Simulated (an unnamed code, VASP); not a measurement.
# One calculation of CaH, two programs

File INCAR:

```
SYSTEM = CaH
  PREC = Accurate
  ENCUT = 520
  EDIFF = 1E-7
  ISMEAR = 0
  SIGMA = 0.1
  LREAL = .FALSE.
  LASPH = .TRUE.
  NELM = 60
  ALGO = Normal
  ISIF = 2
  LWAVE = .FALSE.
  LCHARG = .FALSE.
  GGA = PE
  NBANDS = 19
```

Contents of KPOINTS:

```
regular mesh
0
G
  6 6 4
  0 0 0
```

POSCAR

```
CaH
1.0
    3.7188759900      0.0000000000      0.0000000000
   -1.8594380000      3.2206410800      0.0000000000
    0.0000000000      0.0000000000      4.6989756000
Ca H
2 2
Direct
    0.3333333300      0.6666666700      0.2500000000
    0.6666666700      0.3333333300      0.7500000000
    0.0000000000      0.0000000000      0.0000000000
    0.0000000000      0.0000000000      0.5000000000
```

Input for the unnamed code:

```yaml
crystal:
  lattice:
    - [3.71887599, 0.0, 0.0]
    - [-1.859438, 3.22064108, 0.0]
    - [0.0, 0.0, 4.6989756]
  atoms:
    - { symbol: Ca, position: [0.33333333, 0.66666667, 0.25] }
    - { symbol: Ca, position: [0.66666667, 0.33333333, 0.75] }
    - { symbol: H, position: [0.0, 0.0, 0.0] }
    - { symbol: H, position: [0.0, 0.0, 0.5] }
basis:
  ecutwfc: 420
kpoints:
  mp_grid: { grid: [6, 6, 4] }
hamiltonian:
  xc: pbe
scf:
  occupations: { method: gaussian, width: 0.1 }
  lower_state_search: "off"
output:
  forces: true
  stress: true
  eigenvalues: true
```

Change from the starting cell: species swapped into the FeSb type (P6_3/mmc, No. 194).

Alike in both runs: task single point; functional PBE; k mesh 6 × 6 × 4; occupations gaussian, width 0.1 eV; no spin polarisation.

|  | VASP | unnamed code |
| --- | --- | --- |
| version | VASP 6.6.1 | unnamed code |
| potentials or method | VASP PAW PBE potentials, release 64 (Ca_sv, H) | scalar-relativistic, plane waves, PAW |
| plane-wave cutoff (eV) | 520 | 420 |
| valence electrons in the cell | 22 | 22 |

|  | VASP | unnamed code | unnamed code less VASP |
| --- | --- | --- | --- |
| gap on the k mesh at the Fermi level (eV) | none | none | - |
| pressure (GPa) | 8.8 | 8.7 | -0.10 |
| traceless stress, the component that is largest in VASP (GPa) | 8.97 | 8.99 | +0.023 |

A gap of «none» marks a metal or a gap that the smearing closes.

Run times:

- unnamed code: 1.1 s of wall time on 1 thread of an Arm Neoverse V1, started by `dft run input.yaml --threads 1 --pin off --max-ram 2048MiB --backend cpu --events-out ev --progress --plain --runs-dir out`.

Each run was timed once on a shared host, so it is rough. A time includes anything else that the run computed. The unnamed code was a development build. These times show the scale of the cost.
